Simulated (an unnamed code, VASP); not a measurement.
# One calculation of SiNi, two programs

INCAR

```
SYSTEM = SiNi
PREC     = Accurate       ! precision mode
ENCUT    = 520            ! plane-wave cutoff, eV
EDIFF    = 1E-6           ! SCF threshold, eV
ISMEAR   = 1              ! smearing method
SIGMA    = 0.1            ! smearing width, eV
LREAL    = Auto         
LASPH    = .True.         ! aspherical terms in the spheres
NELM     = 100            ! most SCF steps
ALGO     = Normal         ! electronic algorithm
ISIF     = 2              ! what is computed and relaxed
LWAVE    = .False.        ! write WAVECAR
LCHARG   = .True.         ! write CHGCAR
GGA      = PE             ! functional
LELF     = .True.         ! ELF
LVHAR    = .True.       
NBANDS   = 134            ! bands
```

KPOINTS

```
regular mesh
0
Gamma
  2 2 2
  0 0 0
```

The input POSCAR:

```
SiNi
1.0
   -5.1384090199      3.3970617209      5.5985037789
    5.1384090199     -3.3970617209      5.5985037789
    5.1384090199      3.3970617209     -5.5985037789
Si Ni
16 16
Direct
    0.1679189624      0.2033717879      0.7854528255
    0.1679189624      0.7033717879      0.2854528255
    0.6679189624      0.2033717879      0.2854528255
    0.6679189624      0.7033717879      0.7854528255
    0.3320810376      0.2966282121      0.2145471745
    0.3320810376      0.7966282121      0.7145471745
    0.8320810376      0.2966282121      0.7145471745
    0.8320810376      0.7966282121      0.2145471745
    0.3320810376      0.1175338631      0.5354528255
    0.3320810376      0.6175338631      0.0354528255
    0.8320810376      0.1175338631      0.0354528255
    0.8320810376      0.6175338631      0.5354528255
    0.1679189624      0.3824661369      0.4645471745
    0.1679189624      0.8824661369      0.9645471745
    0.6679189624      0.3824661369      0.9645471745
    0.6679189624      0.8824661369      0.4645471745
    0.4692867001      0.0984900676      0.8792033675
    0.4692867001      0.5984900676      0.3792033675
    0.9692867001      0.0984900676      0.3792033675
    0.9692867001      0.5984900676      0.8792033675
    0.0307132999      0.4015099324      0.1207966325
    0.0307132999      0.9015099324      0.6207966325
    0.5307132999      0.4015099324      0.6207966325
    0.5307132999      0.9015099324      0.1207966325
    0.0307132999      0.4099166674      0.6292033675
    0.0307132999      0.9099166674      0.1292033675
    0.5307132999      0.4099166674      0.1292033675
    0.5307132999      0.9099166674      0.6292033675
    0.4692867001      0.0900833326      0.3707966325
    0.4692867001      0.5900833326      0.8707966325
    0.9692867001      0.0900833326      0.8707966325
    0.9692867001      0.5900833326      0.3707966325
```

Input for the unnamed code:

```yaml
crystal:
  lattice:
    - [-5.1384090199, 3.3970617209, 5.5985037789]
    - [5.1384090199, -3.3970617209, 5.5985037789]
    - [5.1384090199, 3.3970617209, -5.5985037789]
  atoms:
    - { symbol: Si, position: [0.1679189624, 0.2033717879, 0.7854528255] }
    - { symbol: Si, position: [0.1679189624, 0.7033717879, 0.2854528255] }
    - { symbol: Si, position: [0.6679189624, 0.2033717879, 0.2854528255] }
    - { symbol: Si, position: [0.6679189624, 0.7033717879, 0.7854528255] }
    - { symbol: Si, position: [0.3320810376, 0.2966282121, 0.2145471745] }
    - { symbol: Si, position: [0.3320810376, 0.7966282121, 0.7145471745] }
    - { symbol: Si, position: [0.8320810376, 0.2966282121, 0.7145471745] }
    - { symbol: Si, position: [0.8320810376, 0.7966282121, 0.2145471745] }
    - { symbol: Si, position: [0.3320810376, 0.1175338631, 0.5354528255] }
    - { symbol: Si, position: [0.3320810376, 0.6175338631, 0.0354528255] }
    - { symbol: Si, position: [0.8320810376, 0.1175338631, 0.0354528255] }
    - { symbol: Si, position: [0.8320810376, 0.6175338631, 0.5354528255] }
    - { symbol: Si, position: [0.1679189624, 0.3824661369, 0.4645471745] }
    - { symbol: Si, position: [0.1679189624, 0.8824661369, 0.9645471745] }
    - { symbol: Si, position: [0.6679189624, 0.3824661369, 0.9645471745] }
    - { symbol: Si, position: [0.6679189624, 0.8824661369, 0.4645471745] }
    - { symbol: Ni, position: [0.4692867001, 0.0984900676, 0.8792033675] }
    - { symbol: Ni, position: [0.4692867001, 0.5984900676, 0.3792033675] }
    - { symbol: Ni, position: [0.9692867001, 0.0984900676, 0.3792033675] }
    - { symbol: Ni, position: [0.9692867001, 0.5984900676, 0.8792033675] }
    - { symbol: Ni, position: [0.0307132999, 0.4015099324, 0.1207966325] }
    - { symbol: Ni, position: [0.0307132999, 0.9015099324, 0.6207966325] }
    - { symbol: Ni, position: [0.5307132999, 0.4015099324, 0.6207966325] }
    - { symbol: Ni, position: [0.5307132999, 0.9015099324, 0.1207966325] }
    - { symbol: Ni, position: [0.0307132999, 0.4099166674, 0.6292033675] }
    - { symbol: Ni, position: [0.0307132999, 0.9099166674, 0.1292033675] }
    - { symbol: Ni, position: [0.5307132999, 0.4099166674, 0.1292033675] }
    - { symbol: Ni, position: [0.5307132999, 0.9099166674, 0.6292033675] }
    - { symbol: Ni, position: [0.4692867001, 0.0900833326, 0.3707966325] }
    - { symbol: Ni, position: [0.4692867001, 0.5900833326, 0.8707966325] }
    - { symbol: Ni, position: [0.9692867001, 0.0900833326, 0.8707966325] }
    - { symbol: Ni, position: [0.9692867001, 0.5900833326, 0.3707966325] }
basis:
  ecutwfc: 420
  xc_grid: 2
hamiltonian:
  xc: pbe
  pseudopotentials: { kind: paw, paw: { folder: soft_1 } }
kpoints:
  mp_grid: { grid: [2, 2, 2] }
scf:
  occupations: { method: methfessel_paxton, width: 0.1 }
  max_iter: 120
output:
  forces: true
  stress: true
```

Alike in both runs: task single point; functional PBE; k mesh 2 × 2 × 2; occupations methfessel-paxton of order 1, width 0.1 eV; no spin polarisation.

|  | VASP | unnamed code |
| --- | --- | --- |
| version | VASP 6.6.1 | unnamed code |
| potentials or method | VASP PAW PBE potentials, release 64 (Si, Ni) | plane-wave PAW DFT |
| plane-wave cutoff (eV) | 520 | 420 |
| valence electrons in the cell | 224 | 352 |

```csv
,VASP,unnamed code,unnamed code less VASP
pressure (GPa),0.1,0.1,-0.06
"traceless stress, the component that is largest in VASP (GPa)",2.82,2.76,-0.060
rms of the force components (eV/Å),0.045,0.042,-0.0022
```

Atom by atom the forces differ by 0.006 eV/Å (rms over components). With one functional, cell and mesh, what is left measures potentials, basis and numerics. VASP's potentials hold 224 valence electrons a cell and the unnamed code's 352, so a difference there can come from the potentials and not from the codes.

The k mesh is coarse, so the values compare programs but aren't converged.

How long it took:

|  | unnamed code | VASP |
| --- | --- | --- |
| wall time | 3.7 s | not given |
| run on | 8 threads | 1 core |
| processor | AMD EPYC 7R43 (Zen 3) | Intel Xeon Platinum 8375C (Ice Lake) |
| launch command | `dft run input.yaml --threads 8 --pin off --max-ram 18841MiB --backend cpu --events-out ev --progress --plain --runs-dir out` | `mpirun -np 1 vasp_std > vasp.out` |

Each time is that of a single run on a shared host, so it is rough. A time includes anything else that the run computed. The unnamed code was a development build.
